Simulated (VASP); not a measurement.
Write the native input for VASP 6.6.1 that does the following.

```yaml
Task: single point
Functional: PBE
Potentials_or_basis: VASP PAW PBE potentials, release 64 (In_d)
Cutoff: 520 eV
k_mesh: 4 × 4 × 4
Occupations: gaussian, width 0.1 eV
Spin: no spin polarisation
Dipole_correction: no
Further_INCAR_settings: ALGO = Normal; EDIFF = 1e-07; NBANDS = 34
```

The structure of In lies in POSCAR:

```
In
1.0
    2.5398961735     -4.3046529956      0.0000000000
    2.5398961735      4.3046529956      0.0000000000
    0.0000000000      0.0000000000      5.0865493369
In
4
Direct
    0.1525000000      0.8475000000      0.0785000000
    0.6525000000      0.3475000000      0.4215000000
    0.8475000000      0.1525000000      0.9215000000
    0.3475000000      0.6525000000      0.5785000000
```

These files were run (other wordings do the same):

INCAR

```
ALGO = Normal
EDIFF = 1E-7
ENCUT = 520
GGA = PE
ISIF = 2
ISMEAR = 0
LASPH = True
LCHARG = False
LREAL = False
LWAVE = False
NBANDS = 34
NELM = 60
PREC = Accurate
SIGMA = 0.1
```

KPOINTS

```
k-points
0
Gamma
  4 4 4
```

Potentials or basis: VASP PAW PBE potentials, release 64 (In_d).

Launch:

```sh
$ cat potpaw_PBE.64/In_d/POTCAR > POTCAR
$ mpirun -np 1 vasp_std > vasp.out
```

It gave:

The pressure is 3.7 GPa and the largest force is 0.581 eV/Å. The band gap on the k mesh is zero (bands 26 and 27 overlap by 1.04 eV).

Caveat: the cell stands under pressure; spin-orbit coupling is left out, which moves the levels of the heavy elements.

It took 33 s on 1 thread of Intel(R) Xeon(R) Platinum 8559C (Emerald Rapids), with other jobs on the host, peak memory 0.25 GiB.
